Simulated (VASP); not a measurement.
Here is a VASP 6.6.1 calculation.

File INCAR:

```
PREC = Accurate
ENCUT = 500
EDIFF = 1E-7
ISMEAR = 0
SIGMA = 0.1
LREAL = F
LASPH = T
NELM = 120
ALGO = Normal
ISIF = 3
LWAVE = F
LCHARG = F
GGA = PE
IBRION = 2
NSW = 90
EDIFFG = -0.04
GGA_COMPAT = F
NELMIN = 4
```

The input KPOINTS:

```
Automatic mesh
0
Gamma
  6 6 6
```

POSCAR

```
AgAs2
1.0
    4.7019492073      0.0000000000      0.0000000000
   -2.3509746036      4.0720074608      0.0000000000
    0.0000000000      0.0000000000      3.0716438108
Ag As
1 2
Direct
    0.0000000000      0.0000000000      0.0000000000
    0.3333333333      0.6666666667      0.5000000000
    0.6666666667      0.3333333333      0.5000000000
```

Potentials or basis: VASP PAW PBE potentials, release 64 (Ag, As).

The run is started by

```console
$ cat potpaw_PBE.64/Ag/POTCAR potpaw_PBE.64/As/POTCAR > POTCAR
$ mpirun -np 1 vasp_std > vasp.out
```

(1) What does it give for the relaxed volume?

(2) Predict the band gap on the k mesh.

(3) Estimate the space group after relaxing (to 0.1 Å).

(4) Estimate the relaxed cell.

Answers

(1) 19.61 Å³/atom.

(2) zero (an odd number of electrons rules out a gap without spin polarisation).

(3) P6/mmm (No. 191).

(4) a = 5.002 Å, b = 5.002 Å, c = 2.715 Å, α = 90.00°, β = 90.00°, γ = 120.00°.

Caveat: an odd number of electrons without spin polarisation forces a metal; a magnetic or distorted state may lie lower.

Timing: the PBE cell relaxation behind this (3 atoms in its input) needed 3.4 min of wall time on one MPI rank of Intel Xeon 8481C. The host was shared, so the time is rough.
